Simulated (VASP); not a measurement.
# Bi (P6_3/mmc) in VASP: single point with PBE

Aim: the single point of Bi with PBE.

All numbers are computed with VASP 6.6.1; they aren't measurements. Logs are shortened: lines on timing, memory, paths and dates and some standing lists are left out, and cuts for length are marked.

## Step 1: The cell of the first run

Symmetry: P6_3/mmc, No. 194, hexagonal system. The conventional cell has a = 3.521 Å, b = 3.521 Å, c = 11.789 Å, α = 90.00°, β = 90.00°, γ = 120.00°. Bi (site symmetry -3m) has 12 Bi at 3.52 to 3.58 Å within 4.6 Å. Within 4.6 Å of Bi (site symmetry -6m2) lie 12 Bi at 3.52 to 3.58 Å.

This isn't the form of Bi at room conditions, which is rhombohedral.

## Step 2: Single point, PBE

Contents of INCAR:

```
SYSTEM = Bi
PREC = Accurate ; ENCUT = 520
EDIFF = 1E-6 ; ISMEAR = 0
SIGMA = 0.1 ; LREAL = .FALSE.
LASPH = .TRUE. ; NELM = 60
ALGO = Normal ; ISIF = 2
LWAVE = .FALSE. ; LCHARG = .FALSE.
GGA = PE ; NBANDS = 38
```

Contents of KPOINTS:

```
regular mesh
0
G
  12 12 4
  0 0 0
```

Contents of POSCAR:

```
Bi
1.0
    3.5206766617      0.0000000000      0.0000000000
   -1.7603383309      3.0489954276      0.0000000000
    0.0000000000      0.0000000000     11.7885975497
Bi
4
Direct
    0.0000000000      0.0000000000      0.0000000000
    0.3333333333      0.6666666667      0.2500000000
    0.0000000000      0.0000000000      0.5000000000
    0.6666666667      0.3333333333      0.7500000000
```

Potentials or basis: VASP PAW PBE potentials, release 64 (Bi_d).

On the command line:

```console
> cat potpaw_PBE.64/Bi_d/POTCAR > POTCAR
> mpirun -np 1 vasp_std > vasp.out
```

OUTCAR:

```text
SYSTEM = Bi
   PREC = Accurate
   ENCUT = 520
   EDIFF = 1E-6
   ISMEAR = 0
   LREAL = .FALSE.
   LASPH = .TRUE.
   NELM = 60
   ISIF = 2
   GGA = PE

 ion  position               nearest neighbor table
   1  0.000  0.000  0.000-   2 3.58   4 3.58   4 3.58   2 3.58   4 3.58   2 3.58
   2  0.333  0.667  0.250-   1 3.58   3 3.58   1 3.58   3 3.58   1 3.58   3 3.58
   3  0.000  0.000  0.500-   2 3.58   4 3.58   4 3.58   2 3.58   4 3.58   2 3.58
   4  0.667  0.333  0.750-   1 3.58   3 3.58   1 3.58   3 3.58   1 3.58   3 3.58

  LATTYP: Found a hexagonal cell.
 ALAT       =     3.5206766617
 C/A-ratio  =     3.3483897223

  Lattice vectors:

 A1 = (   3.5206766617,   0.0000000000,   0.0000000000)
 A2 = (  -1.7603383309,   3.0489954276,   0.0000000000)
 A3 = (   0.0000000000,   0.0000000000,  11.7885975497)

Analysis of symmetry for initial positions (statically):
=====================================================================
 Subroutine PRICEL returns:
 Original cell was already a primitive cell.

 Routine SETGRP: Setting up the symmetry group for a
 hexagonal supercell.

 Subroutine GETGRP returns: Found 24 space group operations
 (whereof 12 operations were pure point group operations)
 out of a pool of 24 trial point group operations.

The static configuration has the point symmetry D_3d.
 The point group associated with its full space group is D_6h.

Analysis of symmetry for dynamics (positions and initial velocities):
=====================================================================
 Subroutine PRICEL returns:
 Original cell was already a primitive cell.

 Routine SETGRP: Setting up the symmetry group for a
 hexagonal supercell.

 Subroutine GETGRP returns: Found 24 space group operations
 (whereof 12 operations were pure point group operations)
 out of a pool of 24 trial point group operations.

The dynamic configuration has the point symmetry D_3d.
 The point group associated with its full space group is D_6h.

 Subroutine INISYM returns: Found 24 space group operations
 (whereof 12 operations are pure point group operations),
 and found     1 'primitive' translations

----------------------------------------------------------------------------------------

                                     Primitive cell

  volume of cell :     126.5450

  direct lattice vectors                    reciprocal lattice vectors
     3.520676662  0.000000000  0.000000000     0.284036308  0.163988439  0.000000000
    -1.760338331  3.048995428  0.000000000     0.000000000  0.327976878  0.000000000
[... 90 lines left out ...]
   LREAL  =      F    real-space projection
   EDIFFG = 0.1E-04   stopping-criterion for IOM
   NSW    =      0    number of steps for IOM
   IBRION =     -1    ionic relax: 0-MD 1-quasi-New 2-CG
   NFREE  =      0    steps in history (QN), initial steepest desc. (CG)
   ISIF   =      2    stress and relaxation
   ISYM   =      2    0-nonsym 1-usesym 2-fastsym
   POTIM  = 0.5000    time-step for ionic-motion
   TEBEG  =    0.0;   TEEND  =   0.0 temperature during run
   PSTRESS=    0.0 pullay stress
   NELECT =      60.0000    total number of electrons
   NUPDOWN=      -1.0000    fix difference up-down
   EMIN   =  10.00;   EMAX   =-10.00  energy-range for DOS
   EFERMI =   0.00;   METHOD = LEGACY
   ISMEAR =     0;   SIGMA  =   0.10  broadening in eV -4-tet -1-fermi 0-gaus
   EFERMI_NEDOS =   21; number of points for ismear=-14 and -15
   IALGO  =     38    algorithm
   IMIX   =      4    mixing-type and parameters
     AMIX     =   0.40;   BMIX     =  1.00
     AMIX_MAG =   1.60;   BMIX_MAG =  1.00
  volume/ion in A,a.u.               =      31.64       213.49
  Fermi-wavevector in a.u.,A,eV,Ry     =   1.276567  2.412362 22.172366  1.629623
  Thomas-Fermi vector in A             =   2.409216
   LORBIT       =      0    0 simple, 1 ext, 2 COOP (PROOUT), +10 PAW based schemes
   GGA     = PE    functional components
   LHFCALC =     F    Hartree Fock is set to
   AEXX    =    0.0000 exact exchange contribution
   IVDW    =     0    specifies the selected vdW correction
   LEPSILON=     F    determine dielectric tensor
   LRPA    =     F    only Hartree local field effects (RPA)
 non-spin polarized calculation
 Gauss-broadening in eV      SIGMA  =   0.10
  energy-cutoff  :      520.00
  volume of cell :      126.55
 maximum number of plane-waves:      3464
 NGX is ok and might be reduce to    28
   NGX = 13   NGY = 13   NGZ = 43

 number of electron      59.9999992 magnetization

 Free energy of the ion-electron system (eV)
  ---------------------------------------------------
  ext. energy  EPLUGINS =         0.00000000
  ---------------------------------------------------
  free energy    TOTEN  =       -14.94408745 eV

  energy without entropy =      -14.93266932  energy(sigma->0) =      -14.93837839

 E-fermi :   7.7994     XC(G=0): -10.2162

 val. band max:        7.7937879122   @ k =   0.4167   0.0000   0.0000
 cond. band min:       7.8004413981   @ k =   0.1667   0.0833   0.2500
 fundamental gap:      0.0066534859
 Fermi energy:         7.7993990235

 k-point     1 :       0.0000    0.0000    0.0000
  band No.  band energies     occupation
      1     -15.2982      2.00000
      2     -15.2982      2.00000
      3     -15.2975      2.00000
      4     -15.2916      2.00000
      5     -15.2916      2.00000
      6     -15.2902      2.00000
[... 973 lines left out ...]
     37      13.1541      0.00000
     38      13.2195      0.00000

 [... further k-points ...]

------------------------ aborting loop because EDIFF is reached ----------------------------------------

  FORCE on cell =-STRESS in cart. coord.  units (eV):
  Direction    XX          YY          ZZ          XY          YZ          ZX
  --------------------------------------------------------------------------------------
  -------------------------------------------------------------------------------------
  Total       -0.0676871     -0.0676871     -0.0356684      0.0000000     -0.0000000      0.0000000
  in kB       -0.8569820     -0.8569820     -0.4515951      0.0000000     -0.0000000      0.0000000
  external PRESSURE =      -0.7218531 kB  Pullay stress =       0.0000000 kB

 VOLUME and BASIS-vectors are now :
 -----------------------------------------------------------------------------
  energy-cutoff  :      520.00
  volume of cell :      126.55
      direct lattice vectors                 reciprocal lattice vectors
     3.520676662  0.000000000  0.000000000     0.284036308  0.163988439  0.000000000
    -1.760338331  3.048995428  0.000000000     0.000000000  0.327976878  0.000000000
     0.000000000  0.000000000 11.788597550     0.000000000  0.000000000  0.084827733

 POSITION                                       TOTAL-FORCE (eV/Angst)
 -----------------------------------------------------------------------------------
      0.00000      0.00000      0.00000        -0.000000      0.000000      0.000000
     -0.00000      2.03266      2.94715         0.000000      0.000000     -0.000000
      0.00000      0.00000      5.89430        -0.000000      0.000000      0.000000
      1.76034      1.01633      8.84145         0.000000      0.000000     -0.000000
 -----------------------------------------------------------------------------------
    total drift:                                0.000000     -0.000000      0.000000

  FREE ENERGIE OF THE ION-ELECTRON SYSTEM (eV)
  ---------------------------------------------------
  free  energy   TOTEN  =       -14.9440874542 eV

  energy  without entropy=      -14.9326693183  energy(sigma->0) =      -14.93837839
```

OSZICAR:

```text
N       E                     dE             d eps       ncg     rms          rms(c)
DAV:   1     0.720230743506E+03    0.72023E+03   -0.31156E+04  4332   0.196E+03
DAV:   2     0.649014153405E+02   -0.65533E+03   -0.64356E+03  4340   0.553E+02
DAV:   3    -0.111840839197E+02   -0.76085E+02   -0.73844E+02  5112   0.201E+02
DAV:   4    -0.147630537909E+02   -0.35790E+01   -0.35569E+01  4846   0.448E+01
DAV:   5    -0.149573866213E+02   -0.19433E+00   -0.19432E+00  6320   0.960E+00    0.884E-01
DAV:   6    -0.149450104008E+02    0.12376E-01   -0.61805E-02  5354   0.216E+00    0.539E-01
DAV:   7    -0.149437854680E+02    0.12249E-02   -0.27656E-02  5252   0.146E+00    0.171E-01
DAV:   8    -0.149440682935E+02   -0.28283E-03   -0.21730E-03  4828   0.505E-01    0.193E-02
DAV:   9    -0.149440902081E+02   -0.21915E-04   -0.13899E-04  6606   0.142E-01    0.979E-03
DAV:  10    -0.149440884234E+02    0.17847E-05   -0.85063E-06  4842   0.227E-02    0.339E-03
DAV:  11    -0.149440870706E+02    0.13528E-05   -0.85404E-07  2832   0.682E-03    0.529E-04
DAV:  12    -0.149440874542E+02   -0.38358E-06   -0.15426E-07  2658   0.429E-03
   1 F= -.14944087E+02 E0= -.14938378E+02  d E =-.114181E-01
```

It took 1.8 min on 1 thread of AMD EPYC 9R45 (Zen 5), shared host; peak memory 0.33 GiB.

Results:

```yaml
Free_energy: -14.9441 eV
Pressure: -0.1 GPa
Band_gap_on_the_k_mesh: zero (bands 30 and 31 overlap by 6.37 eV)
```

Caveat: spin-orbit coupling is left out, which moves the levels of the heavy elements.
